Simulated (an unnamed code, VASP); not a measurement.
Gd: VASP beside the unnamed code

The input INCAR:

```
PREC = Accurate ; ENCUT = 520
EDIFF = 1E-6 ; ISMEAR = -1
SIGMA = 0.15 ; LREAL = F
LASPH = T ; NELM = 150
ALGO = Normal ; ISIF = 2
LWAVE = F ; LCHARG = F
ISPIN = 2 ; MAGMOM = 7
LORBIT = 11 ; LMAXMIX = 6
GGA = CA ; NBANDS = 19
```

The input KPOINTS:

```
regular mesh
0
Gamma
  10 10 10
```

File POSCAR:

```
Gd
1.0
    0.0000000000      2.5149386660      2.5149386660
    2.5149386660      0.0000000000      2.5149386660
    2.5149386660      2.5149386660      0.0000000000
Gd
1
Direct
    0.0000000000      0.0000000000      0.0000000000
```

Input for the unnamed code:

```yaml
crystal:
  lattice:
    - [0.0, 2.514938666024416, 2.514938666024416]
    - [2.514938666024416, 0.0, 2.514938666024416]
    - [2.514938666024416, 2.514938666024416, 0.0]
  atoms:
    - { symbol: Gd, position: [0.0, 0.0, 0.0], spin: 7.0 }
basis:
  ecutwfc: 500.0
kpoints:
  mp_grid:
    grid: [10, 10, 10]
hamiltonian:
  xc: lda
  pseudopotentials:
    kind: paw
magnetization:
  spin_polarized: true
scf:
  occupations:
    method: fermi_dirac
    width: 0.15
output:
  stress: true
```

Alike in both runs: task single point; functional LDA; k mesh 10 × 10 × 10; occupations fermi-dirac, width 0.15 eV; collinear spin.

|  | VASP | unnamed code |
| --- | --- | --- |
| version | VASP 6.6.1 | unnamed code |
| potentials or method | VASP PAW PBE potentials, release 64 (Gd), cutoff 520 eV | plane waves, PAW |
| valence electrons in the cell | 18 | 18 |

|  | VASP | unnamed code | unnamed code less VASP |
| --- | --- | --- | --- |
| pressure (GPa) | -2.4 | -2.6 | -0.20 |
| net moment per atom (μB) | 7.19 | 7.27 | +0.080 |
| size of the moment on the site where the two differ most (μB) | 6.80 | 7.10 | +0.307 |

VASP's potentials were made for PBE, not for LDA. LDA's correlation is that of Perdew and Zunger in VASP and of Perdew and Wang (1992) in the unnamed code. Site moments also hang on the region over which each program counts them.

Neither program's run includes spin-orbit coupling.
